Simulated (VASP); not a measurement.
Runs of VASP 6.6.1 on BN. The structure is that of space group R3m (No. 160), or close to it. The cells are those of the table. 

```csv
cell,gap on the mesh (eV),pressure (GPa),largest force (eV/Å)
"a = 2.462, b = 2.462, c = 2.676 Å, angles 62.6, 62.6, 60.0°, 2 atoms",3.88,6.7,0.42
"a = 2.668, b = 2.668, c = 2.470 Å, angles 57.3, 57.3, 60.0°, 2 atoms",4.10,7.6,1.02
"a = 2.494, b = 2.494, c = 2.711 Å, angles 62.6, 62.6, 60.0°, 2 atoms",(a),(c),0.64
"a = 2.703, b = 2.703, c = 2.502 Å, angles 57.3, 57.3, 60.0°, 2 atoms",4.09,(b),0.73
```

Alike in all rows: task single point; level PBE; potentials or basis VASP PAW PBE potentials, release 64 (B, N); no spin polarisation; k mesh 12 × 12 × 12; cutoff (eV) 600; smearing gaussian 0.05 eV.

Q: Fill in the values left out.

A: (a) 3.86; (b) -6.6; (c) -7.4.

Caveats: the cell stands under pressure (at least some runs); the cell stands under tension (at least some runs); forces of over 1 eV/Å act on the atoms, so gaps and moduli don't describe the material at rest (at least some runs).

A k mesh can miss the band edges.

Timing: 4 timed runs behind this (PBE single point; inputs of 2 atoms) took 23 to 30 s of wall time each, on one MPI rank of Intel Xeon Platinum 8259CL (Skylake/Cascade Lake). Launch command: `mpirun -np 1 vasp_std > vasp.out`. The hosts were shared with other jobs.
